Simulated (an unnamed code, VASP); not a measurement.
# One calculation of Pb3Cl2, two programs

```
CELL_PARAMETERS angstrom
6.00453 0.00000 0.00000
-3.00226 5.20007 0.00000
0.00000 0.00000 8.80079
ATOMIC_POSITIONS crystal
Pb 0.68354 0.68354 0.50000
Pb 0.31646 0.00000 0.50000
Pb 0.00000 0.31646 0.50000
Cl 0.00000 0.00000 0.23380
Cl 0.00000 0.00000 0.76620
```

Alike in both runs: functional PBE; k mesh 6 × 6 × 6; occupations gaussian, width 0.1 eV; no spin polarisation.

The unnamed code relaxed the structure, and its values are those at the end. VASP's run is a single point on that final structure, the one shown.

```csv
,VASP,unnamed code
version,VASP 6.6.1,unnamed code
potentials or method,"VASP PAW PBE potentials, release 64 (Pb_d, Cl)","scalar-relativistic, plane waves, PAW"
plane-wave cutoff (eV),520,420
valence electrons in the cell,56,56
```

```tsv
	VASP	unnamed code	unnamed code less VASP
gap on the k mesh at the Fermi level (eV)	none	none	-
pressure (GPa)	0.0	0.0	+0.04
```

A gap of «none» marks a metal or a gap that the smearing closes.

Spin-orbit coupling is off throughout.

Run times:

|  | unnamed code | VASP |
| --- | --- | --- |
| wall time | 147 s | not given |
| run on | 1 thread | 1 core |
| processor | AMD EPYC 7B13 (Zen 3) | virtual AMD Turin |
| launch command | `dft run input.yaml --threads 1 --pin off --max-ram 2560MiB --backend cpu --events-out ev --progress --plain --runs-dir out` | `mpirun -np 1 vasp_std > vasp.out` |

Each run was timed once on a shared host, so it is rough. The unnamed code's time covers its whole relaxation, of 10 steps. The unnamed code was a development build.
